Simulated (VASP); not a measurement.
Input of a VASP 6.6.1 run:

INCAR

```
SYSTEM = CsBr
PREC = Accurate
ENCUT = 500
EDIFF = 1E-6
ISMEAR = 0
SIGMA = 0.02
LREAL = .FALSE.
LASPH = .TRUE.
NELM = 120
ALGO = Normal
ISIF = 2
LWAVE = .FALSE.
LCHARG = .TRUE.
GGA = PS
LELF = .TRUE.
LVHAR = .TRUE.
NBANDS = 15
GGA_COMPAT = .FALSE.
```

File KPOINTS:

```
regular mesh
0
G
  6 6 6
  0 0 0
```

The input POSCAR:

```
CsBr
1.0
    0.0000000000      4.0843000000      4.0843000000
    4.0843000000      0.0000000000      4.0843000000
    4.0843000000      4.0843000000      0.0000000000
Cs Br
1 1
Direct
    0.0000000000      0.0000000000      0.0000000000
    0.2500000000      0.2500000000      0.2500000000
```

Potentials or basis: VASP PAW PBE potentials, release 64 (Cs_sv, Br).

Launch:

```sh
$ cat potpaw_PBE.64/Cs_sv/POTCAR potpaw_PBE.64/Br/POTCAR > POTCAR
$ mpirun -np 1 vasp_std > vasp.out
```

**Question.** Estimate the band gap on the k mesh.

**Answer.** 4.04 eV (least direct gap 4.24 eV).

**Question.** Estimate the pressure.

**Answer.** -0.4 GPa.

Caveat: the PAW data sets were made with another functional, which shifts forces and pressure a little; spin-orbit coupling is left out, which moves the levels of the heavy elements. A k mesh can miss the band edges.

Cost: the PBEsol single point behind this (2 atoms in its input) needed 26 s (wall time) on one MPI rank of AMD EPYC 7R13 (Zen 3). The host was shared with other jobs.
